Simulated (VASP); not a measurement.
Write the native input for VASP 6.6.1 that does the following.

| Property | Result |
| --- | --- |
| Task | single point |
| Functional | PBEsol |
| Dispersion | D4 |
| Potentials or basis | VASP PAW PBE potentials, release 64 (Y_sv) |
| Cutoff | 500 eV |
| k mesh | 13 × 13 × 13 |
| Occupations | fermi-dirac, width 0.1 eV |
| Spin | no spin polarisation |
| Dipole correction | no |
| Further INCAR settings | ALGO = Normal; EDIFF = 1e-06; NBANDS = 12 |

The structure of Y lies in POSCAR:

```
Y
1.0
    0.0000000000      2.2129847788      2.2129847788
    2.2129847788      0.0000000000      2.2129847788
    2.2129847788      2.2129847788      0.0000000000
Y
1
Direct
    0.0000000000      0.0000000000      0.0000000000
```

This isn't the form of Y at room conditions, which is hcp.

One way to write it, as run:

INCAR

```
PREC = Accurate
ENCUT = 500
EDIFF = 1E-6
ISMEAR = -1
SIGMA = 0.1
LREAL = False
LASPH = True
NELM = 120
ALGO = Normal
ISIF = 2
LWAVE = False
LCHARG = True
GGA = PS
IVDW = 13
LELF = True
LVHAR = True
NBANDS = 12
GGA_COMPAT = False
```

KPOINTS

```
regular mesh
0
Gamma
  13 13 13
```

Potentials or basis: VASP PAW PBE potentials, release 64 (Y_sv).

Run with:

```sh
$ cat potpaw_PBE.64/Y_sv/POTCAR > POTCAR
$ mpirun -np 1 vasp_std > vasp.out
```

Results of the run:

```
Pressure                   : 23.5 GPa
Band gap on the k mesh     : zero (an odd number of electrons rules out a gap without spin polarisation)
Dispersion energy per atom : -0.212 eV
```

Caveat: the cell stands under pressure; the PAW data sets were made with another functional, which shifts forces and pressure a little.

Wall time 16 s on 1 thread of Intel(R) Xeon(R) Processor (Emerald Rapids) (shared host), peak memory 0.17 GiB.
